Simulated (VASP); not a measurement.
# I (Fd-3m) in VASP: relaxation of cell and atoms with PBEsol

Aim: the relaxation of cell and atoms of I with PBEsol.

All numbers are computed with VASP 6.6.1; they aren't measurements. Logs are shortened: lines on timing, memory, paths and dates and some standing lists are left out, and cuts for length are marked.

**1. The cell of the first run**

Symmetry: Fd-3m, No. 227, cubic system. The conventional cell has a = 6.990 Å, b = 6.990 Å, c = 6.990 Å, α = 90.00°, β = 90.00°, γ = 90.00°. I (site symmetry -43m) has 4 I at 3.03 Å within 4.0 Å.

**2. Relaxation of cell and atoms, PBEsol**

The input, INCAR:

```
PREC = Accurate
ENCUT = 500
EDIFF = 1E-7
ISMEAR = -1
SIGMA = 0.02
LREAL = False
LASPH = True
NELM = 120
ALGO = Normal
ISIF = 3
LWAVE = False
LCHARG = False
GGA = PS
IBRION = 2
NSW = 80
EDIFFG = -0.03
GGA_COMPAT = False
NELMIN = 4
```

The input, KPOINTS:

```
Automatic mesh
0
Gamma
  6 6 6
```

The input, POSCAR:

```
I
1.0
    0.0000000000      3.4950000000      3.4950000000
    3.4950000000      0.0000000000      3.4950000000
    3.4950000000      3.4950000000      0.0000000000
I
2
Direct
    0.0000000000      0.0000000000      0.0000000000
    0.2500000000      0.2500000000      0.2500000000
```

Potentials or basis: VASP PAW PBE potentials, release 64 (I).

The run is started by

```sh
$ cat potpaw_PBE.64/I/POTCAR > POTCAR
$ mpirun -np 1 vasp_std > vasp.out
```

OUTCAR:

```text
PREC = Accurate
   ENCUT = 500
   EDIFF = 1E-7
   ISMEAR = -1
   LREAL = False
   LASPH = True
   NELM = 120
   ISIF = 3
   GGA = PS
   IBRION = 2
   NSW = 80
   EDIFFG = -0.03
   NELMIN = 4

 ion  position               nearest neighbor table
   1  0.000  0.000  0.000-   2 3.03   2 3.03   2 3.03   2 3.03
   2  0.250  0.250  0.250-   1 3.03   1 3.03   1 3.03   1 3.03

  LATTYP: Found a face centered cubic cell.
 ALAT       =     6.9900000000

  Lattice vectors:

 A1 = (   0.0000000000,   3.4950000000,   3.4950000000)
 A2 = (   3.4950000000,   0.0000000000,   3.4950000000)
 A3 = (   3.4950000000,   3.4950000000,   0.0000000000)

Analysis of symmetry for initial positions (statically):
=====================================================================
 Subroutine PRICEL returns:
 Original cell was already a primitive cell.

 Routine SETGRP: Setting up the symmetry group for a
 face centered cubic supercell.

 Subroutine GETGRP returns: Found 48 space group operations
 (whereof 24 operations were pure point group operations)
 out of a pool of 48 trial point group operations.

The static configuration has the point symmetry T_d .
 The point group associated with its full space group is O_h .

Analysis of symmetry for dynamics (positions and initial velocities):
=====================================================================
 Subroutine PRICEL returns:
 Original cell was already a primitive cell.

 Routine SETGRP: Setting up the symmetry group for a
 face centered cubic supercell.

 Subroutine GETGRP returns: Found 48 space group operations
 (whereof 24 operations were pure point group operations)
 out of a pool of 48 trial point group operations.

The dynamic configuration has the point symmetry T_d .
 The point group associated with its full space group is O_h .

 Subroutine INISYM returns: Found 48 space group operations
 (whereof 24 operations are pure point group operations),
 and found     1 'primitive' translations

----------------------------------------------------------------------------------------

                                     Primitive cell

  volume of cell :      85.3830

  direct lattice vectors                    reciprocal lattice vectors
     0.000000000  3.495000000  3.495000000    -0.143061516  0.143061516  0.143061516
     3.495000000  0.000000000  3.495000000     0.143061516 -0.143061516  0.143061516
     3.495000000  3.495000000  0.000000000     0.143061516  0.143061516 -0.143061516

  length of vectors
     4.942676400  4.942676400  4.942676400     0.247789815  0.247789815  0.247789815

  position of ions in fractional coordinates (direct lattice)
     0.000000000  0.000000000  0.000000000
     0.250000000  0.250000000  0.250000000

  ion indices of the primitive-cell ions
   primitive index   ion index
                 1           1
                 2           2

----------------------------------------------------------------------------------------

 KPOINTS: Automatic mesh

Automatic generation of k-mesh.
 Grid dimensions read from file:
 generate k-points for:    6    6    6

 Generating k-lattice:

  Cartesian coordinates                     Fractional coordinates (reciprocal lattice)
    -0.023843586  0.023843586  0.023843586     0.166666667  0.000000000  0.000000000
     0.023843586 -0.023843586  0.023843586     0.000000000  0.166666667  0.000000000
     0.023843586  0.023843586 -0.023843586     0.000000000  0.000000000  0.166666667

  Length of vectors
     0.041298303  0.041298303  0.041298303

  Shift w.r.t. Gamma in fractional coordinates (k-lattice)
     0.000000000  0.000000000  0.000000000

 Subroutine IBZKPT returns following result:
 ===========================================

 Found     16 irreducible k-points:

 Following reciprocal coordinates:
            Coordinates               Weight
  0.000000  0.000000  0.000000      1.000000
  0.166667  0.000000  0.000000      8.000000
  0.333333  0.000000  0.000000      8.000000
  0.500000  0.000000  0.000000      4.000000
  0.166667  0.166667  0.000000      6.000000
  0.333333  0.166667  0.000000     24.000000
[... 8 lines left out ...]
 -0.333333  0.333333  0.166667     24.000000
 -0.333333  0.500000  0.166667     12.000000
   k-points           NKPTS =     16   k-points in BZ     NKDIM =     16   number of bands    NBANDS=     11
   number of dos      NEDOS =    301   number of ions     NIONS =      2
   total plane-waves  NPLWV =  46656
   dimension x,y,z NGX =    36 NGY =   36 NGZ =   36
   dimension x,y,z NGXF=    72 NGYF=   72 NGZF=   72
   ions per type =               2
   NGX,Y,Z   is equivalent  to a cutoff of  12.11, 12.11, 12.11 a.u.
   NGXF,Y,Z  is equivalent  to a cutoff of  24.22, 24.22, 24.22 a.u.
 SYSTEM =  unknown system
   PREC   = accura    normal or accurate (medium, high low for compatibility)
   ISTART =      0    job   : 0-new  1-cont  2-samecut
   ICHARG =      2    charge: 1-file 2-atom 10-const
   ISPIN  =      1    spin polarized calculation?
   LNONCOLLINEAR =      F non collinear calculations
   LSORBIT =      F    spin-orbit coupling
   LASPH  =      T    aspherical Exc in radial PAW
   ENCUT  =  500.0 eV  36.75 Ry    6.06 a.u.   9.01  9.01  9.01*2*pi/ulx,y,z
   NELM   =    120;   NELMIN=  4; NELMDL= -5     # of ELM steps
   EDIFF  = 0.1E-06   stopping-criterion for ELM
   LREAL  =      F    real-space projection
   EDIFFG = -.3E-01   stopping-criterion for IOM
   NSW    =     80    number of steps for IOM
   IBRION =      2    ionic relax: 0-MD 1-quasi-New 2-CG
   NFREE  =      1    steps in history (QN), initial steepest desc. (CG)
   ISIF   =      3    stress and relaxation
   ISYM   =      2    0-nonsym 1-usesym 2-fastsym
   POTIM  = 0.5000    time-step for ionic-motion
   TEBEG  =    0.0;   TEEND  =   0.0 temperature during run
   PSTRESS=    0.0 pullay stress
   NELECT =      14.0000    total number of electrons
   NUPDOWN=      -1.0000    fix difference up-down
   EMIN   =  10.00;   EMAX   =-10.00  energy-range for DOS
   EFERMI =   0.00;   METHOD = LEGACY
   ISMEAR =    -1;   SIGMA  =   0.02  broadening in eV -4-tet -1-fermi 0-gaus
   EFERMI_NEDOS =   21; number of points for ismear=-14 and -15
   IALGO  =     38    algorithm
   IMIX   =      4    mixing-type and parameters
     AMIX     =   0.40;   BMIX     =  1.00
     AMIX_MAG =   1.60;   BMIX_MAG =  1.00
  volume/ion in A,a.u.               =      42.69       288.10
  Fermi-wavevector in a.u.,A,eV,Ry     =   0.896039  1.693269 10.923930  0.802886
  Thomas-Fermi vector in A             =   2.018447
   LORBIT       =      0    0 simple, 1 ext, 2 COOP (PROOUT), +10 PAW based schemes
   GGA     = PS    functional components
   LHFCALC =     F    Hartree Fock is set to
   AEXX    =    0.0000 exact exchange contribution
   IVDW    =     0    specifies the selected vdW correction
   LEPSILON=     F    determine dielectric tensor
   LRPA    =     F    only Hartree local field effects (RPA)
 conjugate gradient relaxation of ions
 non-spin polarized calculation
  energy-cutoff  :      500.00
  volume of cell :       85.38
 maximum number of plane-waves:      2200
   NGX = 17   NGY = 17   NGZ = 17

--------------------------------------- Ionic step        1  -------------------------------------------

 number of electron      13.9999997 magnetization

 Free energy of the ion-electron system (eV)
  ---------------------------------------------------
  ext. energy  EPLUGINS =         0.00000000
  ---------------------------------------------------
  free energy    TOTEN  =        -1.84224158 eV

  energy without entropy =       -1.83609681  energy(sigma->0) =       -1.83916919

------------------------ aborting loop because EDIFF is reached ----------------------------------------

  FORCE on cell =-STRESS in cart. coord.  units (eV):
  Direction    XX          YY          ZZ          XY          YZ          ZX
  --------------------------------------------------------------------------------------
  -------------------------------------------------------------------------------------
  Total        3.8727038      3.8727038      3.8727038      0.0000000      0.0000000     -0.0000000
  in kB       72.6696937     72.6696937     72.6696937      0.0000000      0.0000000     -0.0000000
  external PRESSURE =      72.6696937 kB  Pullay stress =       0.0000000 kB

 VOLUME and BASIS-vectors are now :
 -----------------------------------------------------------------------------
  energy-cutoff  :      500.00
  volume of cell :       85.38
      direct lattice vectors                 reciprocal lattice vectors
     0.000000000  3.495000000  3.495000000    -0.143061516  0.143061516  0.143061516
     3.495000000  0.000000000  3.495000000     0.143061516 -0.143061516  0.143061516
     3.495000000  3.495000000  0.000000000     0.143061516  0.143061516 -0.143061516

 POSITION                                       TOTAL-FORCE (eV/Angst)
 -----------------------------------------------------------------------------------
      0.00000      0.00000      0.00000        -0.000000     -0.000000     -0.000000
      1.74750      1.74750      1.74750         0.000000      0.000000      0.000000
 -----------------------------------------------------------------------------------
    total drift:                                0.000000      0.000000      0.000000

  FREE ENERGIE OF THE ION-ELECTRON SYSTEM (eV)
  ---------------------------------------------------
  free  energy   TOTEN  =        -1.8422415805 eV

  energy  without entropy=       -1.8360968087  energy(sigma->0) =       -1.83916919

--------------------------------------- Ionic step        2  -------------------------------------------

 number of electron      13.9999996 magnetization

 Free energy of the ion-electron system (eV)
  ---------------------------------------------------
  ext. energy  EPLUGINS =         0.00000000
  ---------------------------------------------------
  free energy    TOTEN  =        -2.30936885 eV

  energy without entropy =       -2.30226159  energy(sigma->0) =       -2.30581522

 E-fermi :   0.9301     XC(G=0):  -6.8065

 val. band max:        0.9114691436   @ k =  -0.3333   0.3333   0.0000
 cond. band min:       0.9585582944   @ k =  -0.3333   0.3333   0.1667
 fundamental gap:      0.0470891508
 Fermi energy:         0.9301495527

 k-point     1 :       0.0000    0.0000    0.0000
  band No.  band energies     occupation
      1     -12.3741      2.00000
      2     -10.1682      2.00000
      3      -1.9555      2.00000
      4      -1.9555      2.00000
      5      -1.9555      2.00000
      6      -0.0788      2.00000
      7      -0.0788      2.00000
      8      -0.0788      2.00000
      9       5.1814      0.00000
     10       7.6067      0.00000
     11       7.6067      0.00000

 k-point     2 :       0.1667    0.0000    0.0000
  band No.  band energies     occupation
      1     -12.2858      2.00000
      2     -10.3103      2.00000
      3      -2.0702      2.00000
      4      -2.0702      2.00000
      5      -2.0357      2.00000
      6       0.0818      2.00000
      7       0.0927      2.00000
      8       0.0927      2.00000
      9       5.6583      0.00000
     10       7.3411      0.00000
     11       7.3411      0.00000
[... 183 lines left out ...]
 k-point    16 :      -0.3333    0.5000    0.1667
  band No.  band energies     occupation
      1     -11.4048      2.00000
      2     -11.4048      2.00000
      3      -2.7907      2.00000
      4      -2.7907      2.00000
      5      -0.8100      2.00000
      6      -0.8100      2.00000
      7       1.2020      0.00000
      8       1.2020      0.00000
      9       6.3716      0.00000
     10       6.3716      0.00000
     11       8.7426      0.00000

------------------------ aborting loop because EDIFF is reached ----------------------------------------

  FORCE on cell =-STRESS in cart. coord.  units (eV):
  Direction    XX          YY          ZZ          XY          YZ          ZX
  --------------------------------------------------------------------------------------
  -------------------------------------------------------------------------------------
  Total        0.0348887      0.0348887      0.0348887      0.0000000     -0.0000000      0.0000000
  in kB        0.5008060      0.5008060      0.5008060      0.0000000     -0.0000000      0.0000000
  external PRESSURE =       0.5008060 kB  Pullay stress =       0.0000000 kB

 VOLUME and BASIS-vectors are now :
 -----------------------------------------------------------------------------
  energy-cutoff  :      500.00
  volume of cell :      111.62
      direct lattice vectors                 reciprocal lattice vectors
     0.000000000  3.821484570  3.821484570    -0.130839204  0.130839204  0.130839204
     3.821484570  0.000000000  3.821484570     0.130839204 -0.130839204  0.130839204
     3.821484570  3.821484570 -0.000000000     0.130839204  0.130839204 -0.130839204

 POSITION                                       TOTAL-FORCE (eV/Angst)
 -----------------------------------------------------------------------------------
      7.64297      3.82148      3.82148        -0.000000     -0.000000     -0.000000
      1.91074      1.91074      1.91074         0.000000      0.000000      0.000000
 -----------------------------------------------------------------------------------
    total drift:                                0.000000      0.000000     -0.000000

  FREE ENERGIE OF THE ION-ELECTRON SYSTEM (eV)
  ---------------------------------------------------
  free  energy   TOTEN  =        -2.3093688512 eV

  energy  without entropy=       -2.3022615874  energy(sigma->0) =       -2.30581522

 reached required accuracy - stopping structural energy minimisation
```

It took 21 s on 1 thread of Intel Xeon (Emerald Rapids), shared host; peak memory 0.21 GiB.

Results:

```yaml
Free_energy: -2.3094 eV
Relaxed_volume: 55.81 Å³/atom
Relaxed_cell: a = 5.404 Å, b = 5.404 Å, c = 5.404 Å, α = 60.00°, β = 60.00°, γ = 60.00°
Space_group_after_relaxing_to_0.1_Å: Fd-3m (No. 227)
Energy_gained_by_relaxing: 233.6 meV/atom
Ionic_steps: 2
Pressure_after_relaxing: 0.1 GPa
Band_gap_on_the_k_mesh: zero (bands 7 and 8 overlap by 1.40 eV)
```

Step by step:
| step | energy change (eV) | largest force (eV/Å) | pressure (GPa) | volume (Å³) |
| --- | --- | --- | --- | --- |
| 1 | 0.0000 | 0.0000 | 7.27 | 85.38 |
| 2 | -0.4671 | 0.0000 | 0.05 | 111.62 |

Final structure:
```
CELL_PARAMETERS angstrom
0.00000 3.82148 3.82148
3.82148 0.00000 3.82148
3.82148 3.82148 0.00000
ATOMIC_POSITIONS crystal
I 0.00000 0.00000 0.00000
I 0.25000 0.25000 0.25000
```

Levels at points of the mesh, in eV from the Fermi level:
```csv
k point,band 4,band 5,band 6,band 7,band 8,band 9,band 10,band 11
"(0.00, 0.00, 0.00)",-2.89,-2.89,-1.01,-1.01,-1.01,4.25,6.68,6.68
"(0.50, 0.00, 0.00)",-3.27,-3.25,-0.41,-0.41,-0.11,6.08,6.24,6.76
"(0.50, 0.50, 0.00)",-3.66,-1.90,-1.90,0.39,0.39,5.51,5.51,8.03
```

Caveat: the volume moved by over 15 % at a fixed basis, so the end points are rough; the PAW data sets were made with another functional, which shifts forces and pressure a little; spin-orbit coupling is left out, which moves the levels of the heavy elements.

The gap in the log of VASP goes by the Fermi energy; the results here count the filled bands.